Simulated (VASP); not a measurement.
HfTi2Si2:

```
Hf Ti Si
1.0
     4.47168    0.00000    0.00000
     0.00000    4.47168    0.00000
     0.00000    0.00000    4.12222
Hf Ti Si
1 2 2
Direct
  0.00000 0.00000 0.00000
  0.00000 0.50000 0.00000
  0.50000 0.00000 0.00000
  0.50000 0.50000 0.00000
  0.00000 0.00000 0.50000
```

The cell was generated, and may not be a known phase.

| Quantity | Value |
| --- | --- |
| Program | VASP 6.6.1 |
| Task | relaxation of cell and atoms |
| Functional | PBE |
| Potentials or basis | VASP PAW PBE potentials, release 64 (Hf_pv, Ti_sv, Si) |
| Cutoff | 600 eV |
| k mesh | 4 × 4 × 4 |
| Occupations | gaussian, width 0.1 eV |
| Spin | no spin polarisation |

At the start: pressure 64.3 GPa; volume 16.49 Å³/atom.

Q: How do energy, volume and symmetry change on relaxing?

A: Over 6 steps the energy falls by 1426.0 meV/atom and the volume is 26.36 Å³/atom (+59.9 %); space group P4/mmm (No. 123, to 0.1 Å) before and after.

The path:
```tsv
step	energy change (eV)	largest force (eV/Å)	pressure (GPa)	volume (Å³)
1	0.0000	0.0000	64.31	82.43
2	-4.5098	0.0000	-10.35	189.14
3	-6.9963	0.0000	-0.73	132.78
4	-6.9977	0.0000	-0.23	131.61
5	-7.1182	0.0000	0.12	131.83
6	-7.1298	0.0000	-0.06	131.81
```

Final structure:
```
CELL_PARAMETERS angstrom
5.09946 0.00000 0.00000
0.00000 5.09946 0.00000
0.00000 0.00000 5.06880
ATOMIC_POSITIONS crystal
Hf 0.00000 0.00000 0.00000
Ti 0.00000 0.50000 0.00000
Ti 0.50000 0.00000 0.00000
Si 0.50000 0.50000 0.00000
Si 0.00000 0.00000 0.50000
```

Caveat: the k points lie up to 0.31 Å⁻¹ apart in the final cell, too coarse for converged energies and pressures of a metal; the volume moved by over 15 % at a fixed basis, so the end points are rough.

Run time: the PBE cell relaxation behind this (5 atoms in its input) took 2.3 min (wall time) on one MPI rank of Intel Xeon 6975P-C (Granite Rapids). The command was `mpirun -np 1 vasp_std > vasp.out`. The host was shared with other jobs.
